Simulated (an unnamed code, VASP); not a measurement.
**Two plane-wave programs on BN**

INCAR

```
SYSTEM = BN
PREC = Accurate
ENCUT = 600
EDIFF = 1E-6
ISMEAR = 0
SIGMA = 0.01
LREAL = .FALSE.
LASPH = .TRUE.
NELM = 120
ALGO = Normal
ISIF = 2
LWAVE = .FALSE.
LCHARG = .FALSE.
GGA = CA
NBANDS = 11
GGA_COMPAT = .FALSE.
```

KPOINTS

```
regular mesh
0
G
  9 9 9
  0 0 0
```

POSCAR

```
BN
1.0
    0.0208844043      1.7839403099      1.7839403099
    1.7839403099      0.0208844043      1.7839403099
    1.7839403099      1.7839403099      0.0208844043
B N
1 1
Direct
    0.0002179651      0.0002179651      0.0002179651
    0.2497820349      0.2497820349      0.2497820349
```

Input for the unnamed code:

```yaml
crystal:
  lattice:
    - [0.0208844043, 1.7839403099, 1.7839403099]
    - [1.7839403099, 0.0208844043, 1.7839403099]
    - [1.7839403099, 1.7839403099, 0.0208844043]
  atoms:
    - { symbol: B, position: [0.0002179651, 0.0002179651, 0.0002179651] }
    - { symbol: "N", position: [0.2497820349, 0.2497820349, 0.2497820349] }
basis:
  ecutwfc: 420
kpoints:
  mp_grid: { grid: [9, 9, 9] }
  band_path:
    path:
      - [0.0, 0.0, 0.0]
      - [0.0, 0.0, 0.0]
      - [0.5, 0.5, 0.0]
      - [0.0, 0.5, 0.5]
      - [0.5, 0.5, 0.5]
      - [0.0, 0.0, 0.5]
      - [-0.002380962, 0.002380962, 0.0]
      - [0.002380962, -0.002380962, 0.0]
      - [-0.002380962, 0.002380962, 0.0]
      - [0.002380962, -0.002380962, 0.0]
    npoints: 1
hamiltonian:
  xc: lda
  pseudopotentials: { kind: paw, paw: { folder: soft_1 } }
scf:
  occupations: { method: fixed }
  n_extra_bands: 5
output:
  forces: true
  stress: true
  eigenvalues: true
```

Alike in both runs: task single point; functional LDA; k mesh 9 × 9 × 9; no spin polarisation.

|  | VASP | unnamed code |
| --- | --- | --- |
| version | VASP 6.6.1 | unnamed code |
| potentials or method | VASP PAW LDA potentials, release 64 (B, N), cutoff 600 eV | scalar-relativistic, plane waves, PAW |
| occupations | gaussian, width 0.01 eV | fixed |
| valence electrons in the cell | 8 | 8 |

|  | VASP | unnamed code | unnamed code less VASP |
| --- | --- | --- | --- |
| gap on the k mesh at the Fermi level (eV) | 4.52 | 4.53 | +0.011 |
| least direct gap on the mesh (eV) | 8.54 | 8.55 | +0.006 |
| pressure (GPa) | 13.0 | 11.8 | -1.15 |
| traceless stress, the component that is largest in VASP (GPa) | -5.96 | -5.92 | +0.041 |

LDA's correlation is that of Perdew and Zunger in VASP and of Perdew and Wang (1992) in the unnamed code.

Cost of the runs:

- unnamed code: 0.42 s of wall time on 4 threads of an Intel Xeon 6975P-C (Granite Rapids), started by `dft run input.yaml --threads 4 --pin off --max-ram 10240MiB --backend cpu --events-out ev --progress --plain --runs-dir out`.

Each run was timed once on a shared host, so it is rough. A time includes anything else that the run computed. The unnamed code was a development build.
